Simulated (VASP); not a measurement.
# Au: single point with PBE

The system is Au.

```
Au
1.0
     2.90000    0.00000    0.00000
    -1.45000    2.51147    0.00000
     0.00000    0.00000    4.97760
Au
2
Cartesian
  0.0000 1.6743 3.7332
  1.4500 0.8372 1.2444
```

This cell differs from its parent crystal: zz strain of +2 %.

- Program: VASP 6.6.1
- Task: single point
- Functional: PBE
- Potentials or basis: VASP PAW PBE potentials, release 64 (Au)
- Cutoff: 500 eV
- k mesh: 14 × 14 × 8
- Occupations: fermi-dirac, width 0.03 eV
- Spin: no spin polarisation

```yaml
Pressure: -0.8 GPa
Band_gap_on_the_k_mesh: zero (bands 11 and 12 overlap by 6.31 eV)
```

Stress tensor (GPa, compression positive):
```
-0.48  0.00  0.00
 0.00 -0.48  0.00
 0.00  0.00 -1.30
```

Levels at points of the mesh, in eV from the Fermi level:
| k point | band 8 | band 9 | band 10 | band 11 | band 12 | band 13 | band 14 | band 15 |
| --- | --- | --- | --- | --- | --- | --- | --- | --- |
| (0.00, 0.00, 0.00) | -3.29 | -3.29 | -2.16 | -2.16 | -1.01 | 2.11 | 14.71 | 15.23 |
| (0.50, 0.00, 0.00) | -2.00 | -1.81 | -1.67 | 0.40 | 1.53 | 5.44 | 6.80 | 6.96 |
| (0.00, 0.00, 0.50) | -4.33 | -2.56 | -2.56 | -2.56 | -2.56 | 9.74 | 9.74 | 14.99 |
| (0.50, 0.00, 0.50) | -2.35 | -1.72 | -1.72 | 0.59 | 0.59 | 3.69 | 3.69 | 12.62 |

Wall time 40 s on 1 thread of Intel Xeon 8259CL, with other jobs on the host, peak memory 0.19 GiB.

Caveat: the cell differs from its parent crystal (zz strain of +2 %); spin-orbit coupling is left out, which moves the levels of the heavy elements.
